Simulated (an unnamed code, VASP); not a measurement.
# CdTe: VASP beside the unnamed code

```
CELL_PARAMETERS angstrom
0.00000 3.27996 3.27996
3.27996 0.00000 3.27996
3.27996 3.27996 0.00000
ATOMIC_POSITIONS crystal
Cd 0.00000 0.00000 0.00000
Te 0.25000 0.25000 0.25000
```

Alike in both runs: task single point; functional HSE06; k mesh 4 × 4 × 4; no spin polarisation.

```csv
,VASP,unnamed code
version,VASP 6.6.1,unnamed code
potentials or method,"VASP PAW PBE potentials, release 64 (Cd, Te)","plane waves, PAW"
plane-wave cutoff (eV),520,420
occupations,"gaussian, width 0.01 eV",fixed
valence electrons in the cell,18,36
```

```tsv
	VASP	unnamed code	unnamed code less VASP
gap on the k mesh at the Fermi level (eV)	1.44	1.53	+0.083
pressure (GPa)	0.2	0.2	+0.03
```

VASP's potentials hold 18 valence electrons a cell and the unnamed code's 36, so a difference there can come from the potentials and not from the codes. The unnamed code's warnings: stress exchange threshold loose, stress scf threshold loose.

Spin-orbit coupling is off throughout.

Time and hardware:

|  | VASP | unnamed code |
| --- | --- | --- |
| wall time | not given | 52 s |
| run on | 1 core | 4 threads |
| processor | Intel Xeon Platinum 8375C (Ice Lake) | Intel Xeon at 2.7 GHz |
| launch command | `mpirun -np 1 vasp_std > vasp.out` | `dft run input.yaml --threads 4 --pin off --max-ram 4608MiB --backend cpu --events-out ev --progress --plain --runs-dir out` |

Each time is that of a single run on a shared host, so it is rough. A time includes anything else that the run computed. The unnamed code was a development build. These times show the scale of the cost.
